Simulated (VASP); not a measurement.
BeAu:

```xyz
2
Lattice="0.0000 2.3110 2.3110 2.3110 0.0000 2.3110 2.3110 2.3110 0.0000" Properties=species:S:1:pos:R:3 pbc="T T T"
Be    2.3110    2.3110    2.3110
Au    0.0000    0.0000    0.0000
```

* Program: VASP 6.6.1
* Task: relaxation of cell and atoms
* Functional: PBE
* Potentials or basis: VASP PAW PBE potentials, release 64 (Be, Au)
* Cutoff: 600 eV
* k mesh: 12 × 12 × 12
* Occupations: fermi-dirac, width 0.1 eV
* Spin: no spin polarisation

At the start: pressure 23.3 GPa; volume 12.34 Å³/atom.

Q: Where does the relaxation end?

A: Over 3 steps the energy falls by 123.6 meV/atom and the volume is 14.30 Å³/atom (+15.9 %); space group Fm-3m (No. 225, to 0.1 Å) before and after.

Step by step:
```csv
step,energy change (eV),largest force (eV/Å),pressure (GPa),volume (Å³)
1,0.0000,0.0000,23.27,24.68
2,-0.1521,0.0000,-9.02,31.66
3,-0.2472,0.0000,-0.04,28.60
```

Final structure:
```
Be Au
1.0
     0.00000    2.42733    2.42733
     2.42733    0.00000    2.42733
     2.42733    2.42733    0.00000
Be Au
1 1
Direct
  0.50000 0.50000 0.50000
  0.00000 0.00000 0.00000
```

Caveat: the volume moved by over 15 % at a fixed basis, so the end points are rough.

The PBE cell relaxation behind this (2 atoms in its input) took 29 s of wall time on one MPI rank of Intel Xeon 8481C. The command was `mpirun -np 1 vasp_std > vasp.out`. The host was shared with other jobs, which can slow a run.
